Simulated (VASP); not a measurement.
The system is NbH.

```
CELL_PARAMETERS angstrom
-1.60696 1.60696 1.98430
1.60696 -1.60696 1.98430
1.60696 1.60696 -1.98430
ATOMIC_POSITIONS crystal
Nb 0.00000 0.00000 0.00000
H 0.50000 0.50000 0.00000
```

- Program: VASP 6.6.1
- Task: relaxation of cell and atoms
- Functional: r2SCAN
- Potentials or basis: VASP PAW PBE potentials, release 64 (Nb_sv, H)
- Cutoff: 550 eV
- k mesh: 12 × 12 × 12
- Occupations: fermi-dirac, width 0.15 eV
- Spin: no spin polarisation

At the start: pressure -3.5 GPa; volume 10.25 Å³/atom.

How do energy, volume and symmetry change on relaxing?

Over 3 steps the energy falls by 2.1 meV/atom and the volume is 10.06 Å³/atom (-1.8 %); space group I4/mmm (No. 139, to 0.1 Å) before and after.

The path:
| step | energy change (eV) | largest force (eV/Å) | pressure (GPa) | volume (Å³) |
| --- | --- | --- | --- | --- |
| 1 | 0.0000 | 0.0000 | -3.54 | 20.50 |
| 2 | -0.0015 | 0.0000 | 3.02 | 19.83 |
| 3 | -0.0042 | 0.0000 | 0.01 | 20.12 |

Final structure:
```
Nb H
1.0
    -1.59779    1.59779    1.97055
     1.59779   -1.59779    1.97055
     1.59779    1.59779   -1.97055
Nb H
1 1
Cartesian
  0.0000 0.0000 0.0000
  0.0000 0.0000 1.9706
```

Caveat: the PAW data sets were made with another functional, which shifts forces and pressure a little.

Time and hardware: the r2SCAN cell relaxation behind this (2 atoms in its input) took 7.1 min on one MPI rank of AMD EPYC 9R45 (Zen 5). The command was `mpirun -np 1 vasp_std > vasp.out`. The host was shared with other jobs.
